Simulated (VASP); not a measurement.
Write the native input for VASP 6.6.1 that does the following.

```
Task                    : single point
Functional              : LDA
Potentials or basis     : VASP PAW LDA potentials, release 64 (Nb_sv, C)
Cutoff                  : 520 eV
k mesh                  : 22 × 22 × 22
Occupations             : gaussian, width 0.1 eV
Spin                    : no spin polarisation
Dipole correction       : no
k mesh for the DOS      : 33 × 33 × 33
Occupations for the DOS : tetrahedron
Further INCAR settings  : ALGO = Normal; EDIFF = 1e-06
```

The system is NbC.

```
Nb C
1.0
     0.00000    2.24254    2.24254
     2.24254    0.00000    2.24254
     2.24254    2.24254    0.00000
Nb C
1 1
Cartesian
  2.2425 2.2425 2.2425
  0.0000 0.0000 0.0000
```

One way to write it, as run:

POSCAR

```
NbC
1.0
    0.0000000000      2.2425360080      2.2425360080
    2.2425360080      0.0000000000      2.2425360080
    2.2425360080      2.2425360080      0.0000000000
Nb C
1 1
Direct
    0.5000000000      0.5000000000      0.5000000000
    0.0000000000      0.0000000000      0.0000000000
```

INCAR.step1

```
PREC = Accurate ; ENCUT = 520
EDIFF = 1E-6 ; ISMEAR = 0
SIGMA = 0.1 ; LREAL = F
LASPH = T ; NELM = 120
ALGO = Normal ; ISIF = 2
LWAVE = F ; LCHARG = T
LMAXMIX = 4 ; NBANDS = 16
GGA_COMPAT = F ; NEDOS = 2001
LORBIT = 11
```

KPOINTS.step1

```
Automatic mesh
0
Gamma
  22 22 22
```

INCAR.step2

```
PREC = Accurate ; ENCUT = 520
EDIFF = 1E-6 ; ISMEAR = -5
SIGMA = 0.1 ; LREAL = F
LASPH = T ; NELM = 120
ALGO = Normal ; ISIF = 2
LWAVE = F ; LCHARG = F
LMAXMIX = 4 ; LORBIT = 10
NEDOS = 1001 ; ICHARG = 11
GGA_COMPAT = F
```

KPOINTS.step2

```
Automatic mesh
0
Gamma
  33 33 33
```

Potentials or basis: VASP PAW LDA potentials, release 64 (Nb_sv, C).

Command:

```sh
$ cat potpaw_LDA.64/Nb_sv/POTCAR potpaw_LDA.64/C/POTCAR > POTCAR
$ cp INCAR.step1 INCAR
$ cp KPOINTS.step1 KPOINTS
$ mpirun -np 1 vasp_std > vasp.out
$ cp INCAR.step2 INCAR
$ cp KPOINTS.step2 KPOINTS
$ mpirun -np 1 vasp_std > vasp.out
```

Results of the run:

The valence electrons inside the program's atomic spheres are Nb 10.65; C 2.40.

Caveat: an odd number of electrons without spin polarisation forces a metal; a magnetic or distorted state may lie lower.

Run time: 5.9 min on 1 thread of Oxide Virtual Turin-like Processor, on a shared host, peak memory 0.36 GiB.
